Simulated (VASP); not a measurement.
Mg3NiSe4: single point with PBEsol

Mg3NiSe4:

```
CELL_PARAMETERS angstrom
4.29759 0.00000 0.00000
0.00000 4.29759 0.00000
0.00000 0.00000 10.67769
ATOMIC_POSITIONS crystal
Mg 0.50000 0.50000 0.22375
Mg 0.00000 0.00000 0.50000
Mg 0.50000 0.50000 0.77625
Ni 0.00000 0.00000 0.00000
Se 0.50000 0.00000 0.36217
Se 0.00000 0.50000 0.63783
Se 0.50000 0.00000 0.91368
Se 0.00000 0.50000 0.08632
```

- Program: VASP 6.6.1
- Task: single point
- Functional: PBEsol
- Potentials or basis: VASP PAW PBE potentials, release 64 (Mg, Ni, Se)
- Cutoff: 520 eV
- k mesh: 10 × 10 × 4
- Occupations: gaussian, width 0.1 eV
- Spin: no spin polarisation
- Dipole correction: no
- Further INCAR settings: ALGO = Normal; EDIFF = 1e-07; NBANDS = 30

```yaml
Pressure: -1.9 GPa
Largest_force: 0.178 eV/Å
Band_gap_on_the_k_mesh: zero (bands 20 and 21 overlap by 0.91 eV)
```

Forces on the atoms (eV/Å):
```
Mg   0.000  0.000 -0.013
Mg   0.000  0.000  0.000
Mg   0.000  0.000  0.013
Ni   0.000  0.000  0.000
Se   0.000  0.000 -0.007
Se   0.000  0.000  0.007
Se   0.000  0.000  0.178
Se   0.000  0.000 -0.178
```

Stress tensor (GPa, compression positive):
```
-2.08  0.00  0.00
 0.00 -2.08  0.00
 0.00  0.00 -1.66
```

Levels at points of the mesh, in eV from the Fermi level:
| k point | band 18 | band 19 | band 20 | band 21 | band 22 | band 23 |
| --- | --- | --- | --- | --- | --- | --- |
| (0.00, 0.00, 0.00) | -0.89 | 0.13 | 0.34 | 0.34 | 1.23 | 1.98 |
| (0.50, 0.00, 0.00) | -1.10 | -0.73 | -0.36 | 0.45 | 2.61 | 2.74 |
| (0.50, 0.50, 0.00) | -1.42 | -1.37 | -1.02 | -0.47 | 2.27 | 2.27 |
| (0.00, 0.00, 0.50) | -0.89 | -0.20 | 0.33 | 0.33 | 2.11 | 2.36 |
| (0.50, 0.00, 0.50) | -1.13 | -0.73 | -0.36 | 0.35 | 3.13 | 3.18 |
| (0.50, 0.50, 0.50) | -1.39 | -1.35 | -0.99 | -0.56 | 2.76 | 2.76 |

It took 4.3 min on 1 thread of Intel(R) Xeon(R) Platinum 8488C (Sapphire Rapids), with other jobs on the host, peak memory 0.52 GiB.

Caveat: the PAW data sets were made with another functional, which shifts forces and pressure a little; the run has no spin polarisation. Spin polarisation is off, so any magnetic state and its effect on volume and gap are missing.
